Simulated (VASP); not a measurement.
# Tl (Cmce) in VASP: single point with PBEsol

Aim: the single point of Tl with PBEsol.

Everything below comes from runs of VASP 6.6.1. Logs are shortened: lines on timing, memory, paths and dates and some standing lists are left out, and cuts for length are marked.

### Step 1. The cell of the first run

Symmetry: Cmce, No. 64, orthorhombic system. The conventional cell has a = 5.023 Å, b = 8.530 Å, c = 5.046 Å, α = 90.00°, β = 90.00°, γ = 90.00°. Tl (site symmetry m) has 7 Tl at 2.79 to 3.10 Å within 3.7 Å.

### Step 2. Single point, PBEsol

File INCAR:

```
ALGO = Normal
EDIFF = 1E-7
ENCUT = 520
GGA = PS
ISIF = 2
ISMEAR = 0
LASPH = T
LCHARG = F
LREAL = F
LWAVE = F
NBANDS = 34
NELM = 80
PREC = Accurate
SIGMA = 0.1
```

File KPOINTS:

```
k-points
0
Gamma
  4 4 4
```

File POSCAR:

```
Tl
1.0
    2.5117304127     -4.2650675004      0.0000000000
    2.5117304127      4.2650675004      0.0000000000
    0.0000000000      0.0000000000      5.0460384433
Tl
4
Direct
    0.6559873210      0.3440126790      0.4166400729
    0.8440126790      0.1559873210      0.9166400729
    0.3440126790      0.6559873210      0.5833599271
    0.1559873210      0.8440126790      0.0833599271
```

Potentials or basis: VASP PAW PBE potentials, release 64 (Tl_d).

On the command line:

```bash
cat potpaw_PBE.64/Tl_d/POTCAR > POTCAR
mpirun -np 1 vasp_std > vasp.out
```

OUTCAR:

```text
EDIFF = 1E-7
   ENCUT = 520
   GGA = PS
   ISIF = 2
   ISMEAR = 0
   LASPH = T
   LREAL = F
   NELM = 80
   PREC = Accurate

 ion  position               nearest neighbor table
   1  0.656  0.344  0.417-   3 2.79   2 2.99   2 2.99   4 3.02   4 3.02   3 3.10   3 3.10
   2  0.844  0.156  0.917-   4 2.79   1 2.99   1 2.99   3 3.02   3 3.02   4 3.10   4 3.10
   3  0.344  0.656  0.583-   1 2.79   4 2.99   4 2.99   2 3.02   2 3.02   1 3.10   1 3.10
   4  0.156  0.844  0.083-   2 2.79   3 2.99   3 2.99   1 3.02   1 3.02   2 3.10   2 3.10

  LATTYP: Found a base centered orthorhombic cell.
 ALAT       =     5.0234608254
 B/A-ratio  =     1.6980594250
 C/A-ratio  =     1.0044944349

  Lattice vectors:

 A1 = (   2.5117304127,  -4.2650675004,   0.0000000000)
 A2 = (   2.5117304127,   4.2650675004,   0.0000000000)
 A3 = (   0.0000000000,   0.0000000000,   5.0460384433)

Analysis of symmetry for initial positions (statically):
=====================================================================
 Subroutine PRICEL returns:
 Original cell was already a primitive cell.

 Routine SETGRP: Setting up the symmetry group for a
 base centered orthorhombic supercell.

 Subroutine GETGRP returns: Found  8 space group operations
 (whereof  4 operations were pure point group operations)
 out of a pool of  8 trial point group operations.

The static configuration has the point symmetry C_2h.
 The point group associated with its full space group is D_2h.

Analysis of symmetry for dynamics (positions and initial velocities):
=====================================================================
 Subroutine PRICEL returns:
 Original cell was already a primitive cell.

 Routine SETGRP: Setting up the symmetry group for a
 base centered orthorhombic supercell.

 Subroutine GETGRP returns: Found  8 space group operations
 (whereof  4 operations were pure point group operations)
 out of a pool of  8 trial point group operations.

The dynamic configuration has the point symmetry C_2h.
 The point group associated with its full space group is D_2h.

 Subroutine INISYM returns: Found  8 space group operations
 (whereof  4 operations are pure point group operations),
 and found     1 'primitive' translations

----------------------------------------------------------------------------------------

                                     Primitive cell

  volume of cell :     108.1134

  direct lattice vectors                    reciprocal lattice vectors
     2.511730413 -4.265067500  0.000000000     0.199065950 -0.117231439  0.000000000
     2.511730413  4.265067500  0.000000000     0.199065950  0.117231439  0.000000000
     0.000000000  0.000000000  5.046038443     0.000000000  0.000000000  0.198175264

  length of vectors
     4.949706097  4.949706097  5.046038443     0.231020481  0.231020481  0.198175264

  position of ions in fractional coordinates (direct lattice)
     0.655987321  0.344012679  0.416640073
     0.844012679  0.155987321  0.916640073
     0.344012679  0.655987321  0.583359927
     0.155987321  0.844012679  0.083359927

  ion indices of the primitive-cell ions
   primitive index   ion index
                 1           1
                 2           2
                 3           3
                 4           4

----------------------------------------------------------------------------------------

 KPOINTS: k-points

Automatic generation of k-mesh.
 Grid dimensions read from file:
 generate k-points for:    4    4    4

 Generating k-lattice:

  Cartesian coordinates                     Fractional coordinates (reciprocal lattice)
     0.049766487 -0.029307860  0.000000000     0.250000000  0.000000000  0.000000000
     0.049766487  0.029307860  0.000000000     0.000000000  0.250000000  0.000000000
     0.000000000  0.000000000  0.049543816     0.000000000  0.000000000  0.250000000

  Length of vectors
     0.057755120  0.057755120  0.049543816

  Shift w.r.t. Gamma in fractional coordinates (k-lattice)
     0.000000000  0.000000000  0.000000000

 Subroutine IBZKPT returns following result:
 ===========================================

 Found     21 irreducible k-points:

 Following reciprocal coordinates:
            Coordinates               Weight
  0.000000  0.000000  0.000000      1.000000
  0.250000  0.000000  0.000000      4.000000
  0.500000  0.000000  0.000000      2.000000
  0.250000  0.250000  0.000000      2.000000
  0.500000  0.250000  0.000000      4.000000
 -0.250000  0.250000  0.000000      2.000000
[... 13 lines left out ...]
 -0.250000  0.250000  0.500000      2.000000
  0.500000  0.500000  0.500000      1.000000
   k-points           NKPTS =     21   k-points in BZ     NKDIM =     21   number of bands    NBANDS=     34
   number of dos      NEDOS =    301   number of ions     NIONS =      4
   total plane-waves  NPLWV =  64000
   dimension x,y,z NGX =    40 NGY =   40 NGZ =   40
   dimension x,y,z NGXF=    80 NGYF=   80 NGZF=   80
   ions per type =               4
   NGX,Y,Z   is equivalent  to a cutoff of  13.43, 13.43, 13.18 a.u.
   NGXF,Y,Z  is equivalent  to a cutoff of  26.87, 26.87, 26.36 a.u.
 SYSTEM =  unknown system
   PREC   = accura    normal or accurate (medium, high low for compatibility)
   ISTART =      0    job   : 0-new  1-cont  2-samecut
   ICHARG =      2    charge: 1-file 2-atom 10-const
   ISPIN  =      1    spin polarized calculation?
   LNONCOLLINEAR =      F non collinear calculations
   LSORBIT =      F    spin-orbit coupling
   LASPH  =      T    aspherical Exc in radial PAW
   ENCUT  =  520.0 eV  38.22 Ry    6.18 a.u.   9.20  9.20  9.38*2*pi/ulx,y,z
   NELM   =     80;   NELMIN=  2; NELMDL= -5     # of ELM steps
   EDIFF  = 0.1E-06   stopping-criterion for ELM
   LREAL  =      F    real-space projection
   EDIFFG = 0.1E-05   stopping-criterion for IOM
   NSW    =      0    number of steps for IOM
   IBRION =     -1    ionic relax: 0-MD 1-quasi-New 2-CG
   NFREE  =      0    steps in history (QN), initial steepest desc. (CG)
   ISIF   =      2    stress and relaxation
   ISYM   =      2    0-nonsym 1-usesym 2-fastsym
   POTIM  = 0.5000    time-step for ionic-motion
   TEBEG  =    0.0;   TEEND  =   0.0 temperature during run
   PSTRESS=    0.0 pullay stress
   NELECT =      52.0000    total number of electrons
   NUPDOWN=      -1.0000    fix difference up-down
   EMIN   =  10.00;   EMAX   =-10.00  energy-range for DOS
   EFERMI =   0.00;   METHOD = LEGACY
   ISMEAR =     0;   SIGMA  =   0.10  broadening in eV -4-tet -1-fermi 0-gaus
   EFERMI_NEDOS =   21; number of points for ismear=-14 and -15
   IALGO  =     38    algorithm
   IMIX   =      4    mixing-type and parameters
     AMIX     =   0.40;   BMIX     =  1.00
     AMIX_MAG =   1.60;   BMIX_MAG =  1.00
  volume/ion in A,a.u.               =      27.03       182.40
  Fermi-wavevector in a.u.,A,eV,Ry     =   1.282673  2.423901 22.385003  1.645251
  Thomas-Fermi vector in A             =   2.414971
   LORBIT       =      0    0 simple, 1 ext, 2 COOP (PROOUT), +10 PAW based schemes
   GGA     = PS    functional components
   LHFCALC =     F    Hartree Fock is set to
   AEXX    =    0.0000 exact exchange contribution
   IVDW    =     0    specifies the selected vdW correction
   LEPSILON=     F    determine dielectric tensor
   LRPA    =     F    only Hartree local field effects (RPA)
 non-spin polarized calculation
 Gauss-broadening in eV      SIGMA  =   0.10
  energy-cutoff  :      520.00
  volume of cell :      108.11
 maximum number of plane-waves:      2934
 NGX is ok and might be reduce to    40
   NGX = 19   NGY = 19   NGZ = 19

 number of electron      51.9999987 magnetization

 Free energy of the ion-electron system (eV)
  ---------------------------------------------------
  ext. energy  EPLUGINS =         0.00000000
  ---------------------------------------------------
  free energy    TOTEN  =        -9.32560244 eV

  energy without entropy =       -9.32515482  energy(sigma->0) =       -9.32537863

 E-fermi :   7.0332     XC(G=0): -10.4873

 val. band max:        6.8702702833   @ k =   0.0000   0.0000   0.2500
 cond. band min:       7.1824777406   @ k =   0.0000   0.0000   0.2500
 fundamental gap:      0.3122074573
 Fermi energy:         7.0332397860

 k-point     1 :       0.0000    0.0000    0.0000
  band No.  band energies     occupation
      1      -5.4541      2.00000
      2      -5.4412      2.00000
      3      -5.4189      2.00000
      4      -5.3303      2.00000
      5      -5.2059      2.00000
      6      -5.1846      2.00000
[... 26 lines left out ...]
     33      13.2490      0.00000
     34      14.0705      0.00000

 k-point     2 :       0.2500    0.0000    0.0000
  band No.  band energies     occupation
      1      -5.4629      2.00000
      2      -5.4343      2.00000
      3      -5.3985      2.00000
      4      -5.3738      2.00000
      5      -5.1971      2.00000
      6      -5.1186      2.00000
[... 26 lines left out ...]
     33      12.7908      0.00000
     34      13.2262      0.00000

 k-point     3 :       0.5000    0.0000    0.0000
  band No.  band energies     occupation
      1      -5.4635      2.00000
      2      -5.4635      2.00000
      3      -5.3439      2.00000
      4      -5.3439      2.00000
      5      -5.2496      2.00000
      6      -5.2496      2.00000
[... 26 lines left out ...]
     33      13.7027      0.00000
     34      13.7027      0.00000

 k-point     4 :       0.2500    0.2500    0.0000
  band No.  band energies     occupation
      1      -5.5768      2.00000
      2      -5.3939      2.00000
      3      -5.3888      2.00000
      4      -5.3443      2.00000
      5      -5.3115      2.00000
      6      -5.0407      2.00000
[... 26 lines left out ...]
     33      13.7603      0.00000
     34      15.0384      0.00000

 k-point     5 :       0.5000    0.2500    0.0000
  band No.  band energies     occupation
      1      -5.5990      2.00000
      2      -5.4758      2.00000
      3      -5.3886      2.00000
      4      -5.3124      2.00000
      5      -5.2202      2.00000
      6      -5.2017      2.00000
[... 510 lines left out ...]
 k-point    19 :       0.5000    0.2500    0.5000
  band No.  band energies     occupation
      1      -5.5096      2.00000
      2      -5.5096      2.00000
      3      -5.3634      2.00000
      4      -5.3634      2.00000
      5      -5.2508      2.00000
      6      -5.2508      2.00000
[... 26 lines left out ...]
     33      15.1036      0.00000
     34      15.1036      0.00000

 k-point    20 :      -0.2500    0.2500    0.5000
  band No.  band energies     occupation
      1      -5.4931      2.00000
      2      -5.4931      2.00000
      3      -5.3374      2.00000
      4      -5.3374      2.00000
      5      -5.2389      2.00000
      6      -5.2389      2.00000
[... 26 lines left out ...]
     33      13.3449      0.00000
     34      13.3449      0.00000

 k-point    21 :       0.5000    0.5000    0.5000
  band No.  band energies     occupation
      1      -5.5277      2.00000
      2      -5.5277      2.00000
      3      -5.3436      2.00000
      4      -5.3436      2.00000
      5      -5.2518      2.00000
      6      -5.2518      2.00000
[... 26 lines left out ...]
     33      15.0016      0.00000
     34      15.0016      0.00000

------------------------ aborting loop because EDIFF is reached ----------------------------------------

  FORCE on cell =-STRESS in cart. coord.  units (eV):
  Direction    XX          YY          ZZ          XY          YZ          ZX
  --------------------------------------------------------------------------------------
  -------------------------------------------------------------------------------------
  Total        6.1290576      6.1072546      5.0487955      0.0000000     -0.0000000      0.0000000
  in kB       90.8290563     90.5059483     74.8202021      0.0000000     -0.0000000      0.0000000
  external PRESSURE =      85.3850689 kB  Pullay stress =       0.0000000 kB

 VOLUME and BASIS-vectors are now :
 -----------------------------------------------------------------------------
  energy-cutoff  :      520.00
  volume of cell :      108.11
      direct lattice vectors                 reciprocal lattice vectors
     2.511730413 -4.265067500  0.000000000     0.199065950 -0.117231439  0.000000000
     2.511730413  4.265067500  0.000000000     0.199065950  0.117231439  0.000000000
     0.000000000  0.000000000  5.046038443     0.000000000  0.000000000  0.198175264

 POSITION                                       TOTAL-FORCE (eV/Angst)
 -----------------------------------------------------------------------------------
      2.51173     -1.33059      2.10238         0.000000     -0.059338     -0.004978
      2.51173     -2.93447      4.62540         0.000000      0.059338     -0.004978
      2.51173      1.33059      2.94366         0.000000      0.059338      0.004978
      2.51173      2.93447      0.42064         0.000000     -0.059338      0.004978
 -----------------------------------------------------------------------------------
    total drift:                                0.000000      0.000000     -0.000000

  FREE ENERGIE OF THE ION-ELECTRON SYSTEM (eV)
  ---------------------------------------------------
  free  energy   TOTEN  =        -9.3256024405 eV

  energy  without entropy=       -9.3251548185  energy(sigma->0) =       -9.32537863
```

Run time: 68 s. Hardware: 1 thread of AMD EPYC 7R43 (Zen 3), shared host; peak memory 0.22 GiB.

Results:

* Free energy: -9.3256 eV
* Pressure: 8.5 GPa
* Largest force: 0.060 eV/Å
* Band gap on the k mesh: zero (band 26 reaches 7.30 eV, above the bottom of band 27 at 6.35 eV)

Forces on the atoms (eV/Å):
```
Tl   0.000 -0.059 -0.005
Tl   0.000  0.059 -0.005
Tl   0.000  0.059  0.005
Tl   0.000 -0.059  0.005
```

Levels at points of the mesh, in eV from the Fermi level:
```csv
k point,band 22,band 23,band 24,band 25,band 26,band 27,band 28,band 29,band 30,band 31
"(0.00, 0.00, 0.00)",-5.12,-4.07,-2.93,-1.18,-0.46,0.49,1.45,1.59,4.07,5.34
"(0.50, 0.00, 0.00)",-8.62,-4.07,-4.07,-1.07,-1.07,0.83,0.83,3.60,3.60,5.19
"(0.50, 0.50, 0.00)",-7.46,-4.98,-2.85,-2.65,-1.09,1.46,1.62,2.35,3.68,4.05
"(0.00, 0.00, 0.50)",-9.21,-1.94,-1.94,0.21,0.21,0.50,0.50,2.12,2.12,3.80
"(0.50, 0.00, 0.50)",-7.33,-6.30,-6.30,-1.31,-1.31,0.32,0.32,6.46,6.46,6.86
"(0.50, 0.50, 0.50)",-7.54,-5.71,-5.71,-0.97,-0.97,-0.68,-0.68,5.47,5.47,6.93
```

Caveat: the k points lie up to 0.36 Å⁻¹ apart; the PAW data sets were made with another functional, which shifts forces and pressure a little; spin-orbit coupling is left out, which moves the levels of the heavy elements.
